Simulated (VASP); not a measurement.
Input of a VASP 6.6.1 run:

Contents of INCAR:

```
PREC = Accurate
ENCUT = 500
EDIFF = 1E-6
ISMEAR = -1
SIGMA = 0.03
LREAL = False
LASPH = True
NELM = 120
ALGO = Normal
ISIF = 2
LWAVE = False
LCHARG = False
GGA = PS
NBANDS = 30
GGA_COMPAT = False
```

KPOINTS

```
Automatic mesh
0
Gamma
  6 6 6
```

Contents of POSCAR:

```
Ca2GeSb2
1.0
   -1.9442605048      3.0401872124      6.5977705048
    1.9442605048     -3.0401872124      6.5977705048
    1.9442605048      3.0401872124     -6.5977705048
Ca Ge Sb
2 1 2
Direct
    0.6551328213      0.6551328213      0.0000000000
    0.3448671787      0.3448671787      0.0000000000
    0.0000000000      0.0000000000      0.0000000000
    0.1545647413      0.6545647413      0.5000000000
    0.8454352587      0.3454352587      0.5000000000
```

Potentials or basis: VASP PAW PBE potentials, release 64 (Ca_sv, Ge_d, Sb).

Launch:

```sh
$ cat potpaw_PBE.64/Ca_sv/POTCAR potpaw_PBE.64/Ge_d/POTCAR potpaw_PBE.64/Sb/POTCAR > POTCAR
$ mpirun -np 1 vasp_std > vasp.out
```

Estimate the largest force.

0.018 eV/Å.

Predict the pressure.

0.1 GPa.

What does it give for the band gap on the k mesh?

Zero (bands 22 and 23 overlap by 1.37 eV).

Forces in eV/Å, atoms in the order of the input:
```
Ca   0.000  0.000 -0.018
Ca   0.000  0.000  0.018
Ge   0.000  0.000  0.000
Sb   0.000  0.000 -0.001
Sb   0.000  0.000  0.001
```

Caveat: the PAW data sets were made with another functional, which shifts forces and pressure a little; spin-orbit coupling is left out, which moves the levels of the heavy elements.

The PBEsol single point behind this (5 atoms in its input) took 4.9 min of wall time on one MPI rank of Intel Xeon (Emerald Rapids). The host was shared with other jobs.
